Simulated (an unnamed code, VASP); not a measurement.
# Two plane-wave programs on CaOsC2

```
Ca Os C
1.0
     3.41546    0.00000    0.00000
    -1.70773    2.95788    0.00000
     0.00000    0.00000   12.40393
Ca Os C
2 2 4
Direct
  0.33333 0.66667 0.39733
  0.66667 0.33333 0.89733
  0.00000 0.00000 0.15377
  0.00000 0.00000 0.65377
  0.00000 0.00000 0.00857
  0.33333 0.66667 0.19231
  0.00000 0.00000 0.50857
  0.66667 0.33333 0.69231
```

Alike in both runs: task single point; functional PBE; k mesh 6 × 6 × 2; occupations gaussian, width 0.2 eV; no spin polarisation.

```csv
,VASP,unnamed code
version,VASP 6.6.1,unnamed code
potentials or method,"VASP PAW PBE potentials, release 64 (Ca_sv, Os, C)","scalar-relativistic, plane waves, PAW"
plane-wave cutoff (eV),520,420
valence electrons in the cell,52,68
```

|  | VASP | unnamed code | unnamed code less VASP |
| --- | --- | --- | --- |
| gap on the k mesh at the Fermi level (eV) | none | none | - |
| pressure (GPa) | 1.3 | 0.1 | -1.20 |
| traceless stress, the component that is largest in VASP (GPa) | 0.59 | -0.06 | -0.647 |
| rms of the force components (eV/Å) | 0.170 | 0.073 | -0.0968 |

Atom by atom the forces differ by 0.127 eV/Å (rms over components). A gap of «none» marks a metal or a gap that the smearing closes. One of these differences is far larger than is usual between the two programs; its cause wasn't traced. The functional is the same, so the differences come from potentials, cutoffs and numerics. VASP's potentials hold 52 valence electrons a cell and the unnamed code's 68, so a difference there can come from the potentials and not from the codes.

Spin-orbit coupling is off throughout.

Run times:

- unnamed code: 12 s of wall time on 1 thread of an Intel Xeon at 2.5 GHz (Skylake/Cascade Lake), started by `dft run input.yaml --threads 1 --pin off --max-ram 2560MiB --backend cpu --events-out ev --progress --plain --runs-dir out`.

Each run was timed once on a shared host, so it is rough. A time includes anything else that the run computed. The unnamed code was a development build.
